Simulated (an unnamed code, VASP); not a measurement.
## Two plane-wave programs on MgBeS3

```xyz
10
Lattice="1.8350 -5.7700 0.0000 1.8350 5.7700 0.0000 0.0000 0.0000 8.5400" Properties=species:S:1:pos:R:3 pbc="T T T"
Mg    0.0000    0.0000    0.0000
Mg    0.0000    0.0000    4.2700
Be    1.8350   -2.8850    6.4050
Be    1.8350    2.8850    2.1350
S     1.8350   -4.9968    2.1350
S     1.8350    4.9968    6.4050
S     1.8350    1.5002    8.0703
S     1.8350    1.5002    4.7397
S     1.8350   -1.5002    3.8003
S     1.8350   -1.5002    0.4697
```

Alike in both runs: task relaxation of cell and atoms; functional PBE; k mesh 5 × 5 × 2; occupations gaussian, width 0.2 eV; no spin polarisation.

```csv
,VASP,unnamed code
version,VASP 6.6.1,unnamed code
potentials or method,"VASP PAW PBE potentials, release 64 (Mg, Be, S)","scalar-relativistic, plane waves, PAW"
plane-wave cutoff (eV),600,420
valence electrons in the cell,44,60
```

|  | VASP | unnamed code | unnamed code less VASP |
| --- | --- | --- | --- |
| gap on the k mesh at the Fermi level, each at its own relaxed structure (eV) | 0.97 | 0.97 | -0.006 |
| relaxed volume (Å³/atom) | 17.44 | 17.50 | +0.056 |
| relaxed length of the cell vector where the two differ most in proportion (Å) | 6.406 | 6.434 | +0.0282 |

VASP's potentials hold 44 valence electrons a cell and the unnamed code's 60, so a difference there can come from the potentials and not from the codes.

Run times:

|  | VASP | unnamed code |
| --- | --- | --- |
| wall time | not given | 98 s |
| run on | 1 core | 1 thread |
| processor | virtual AMD Turin | Intel Xeon Platinum 8488C (Sapphire Rapids) |
| launch command | `mpirun -np 1 vasp_std > vasp.out` | `dft run input.yaml --threads 1 --pin off --max-ram 2560MiB --backend cpu --events-out ev --progress --plain --runs-dir out` |

Each run was timed once on a host shared with other jobs, which can slow it. The unnamed code's time covers its whole relaxation, of 12 steps. The unnamed code was a development build. These times show the scale of the cost.
